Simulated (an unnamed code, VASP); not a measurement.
# CaO: VASP beside the unnamed code

```xyz
2
Lattice="0.0000 2.3974 2.3974 2.3974 0.0000 2.3974 2.3974 2.3974 0.0000" Properties=species:S:1:pos:R:3 pbc="T T T"
Ca    2.3974    2.3974    2.3974
O     0.0000    0.0000    0.0000
```

Alike in both runs: task single point; functional r2SCAN; k mesh 8 × 8 × 8; occupations gaussian, width 0.05 eV; no spin polarisation.

|  | VASP | unnamed code |
| --- | --- | --- |
| version | VASP 6.6.1 | unnamed code |
| potentials or method | VASP PAW PBE potentials, release 64 (Ca_sv, O_h) | scalar-relativistic, plane waves, PAW |
| plane-wave cutoff (eV) | 1480 | 500 |
| valence electrons in the cell | 16 | 16 |

|  | VASP | unnamed code | unnamed code less VASP |
| --- | --- | --- | --- |
| gap on the k mesh at the Fermi level (eV) | 4.19 | 4.20 | +0.007 |
| least direct gap on the mesh (eV) | 4.56 | 4.57 | +0.010 |
| pressure (GPa) | 1.0 | 0.0 | -0.99 |

VASP's potentials were made for PBE, not for r2SCAN.

Run times:

- unnamed code: 7.8 s of wall time on 2 threads of an Arm Neoverse V1, started by `dft run input.yaml --threads 2 --pin off --max-ram 2662MiB --backend cpu --events-out ev --progress --plain --runs-dir out`.

Each time is that of a single run on a host shared with other jobs, which can slow it. A time includes anything else that the run computed. The unnamed code was a development build.
